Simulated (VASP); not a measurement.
A run of VASP 6.6.1:

INCAR

```
ALGO = Normal
EDIFF = 1E-6
ENCUT = 500
GGA = CA
GGA_COMPAT = F
ISIF = 2
ISMEAR = 0
LASPH = T
LCHARG = T
LELF = T
LREAL = F
LVHAR = T
LWAVE = F
NBANDS = 12
NELM = 120
PREC = Accurate
SIGMA = 0.05
```

The input KPOINTS:

```
k-points
0
Gamma
  22 22 22
```

Contents of POSCAR:

```
Au
1.0
    0.0000000000      1.9686328552      1.9686328552
    1.9686328552      0.0000000000      1.9686328552
    1.9686328552      1.9686328552      0.0000000000
Au
1
Direct
    0.0000000000      0.0000000000      0.0000000000
```

Potentials or basis: VASP PAW LDA potentials, release 64 (Au).

The run is started by

```sh
$ cat potpaw_LDA.64/Au/POTCAR > POTCAR
$ mpirun -np 1 vasp_std > vasp.out
```

Hardware: 1 thread of Intel Xeon 8481C, on a shared host.

Estimate the wall time of this run.

Run time: 33 s on 1 thread of Intel Xeon 8481C, with other jobs on the host, peak memory 0.16 GiB. Counts: scf iterations 10, k points 328.
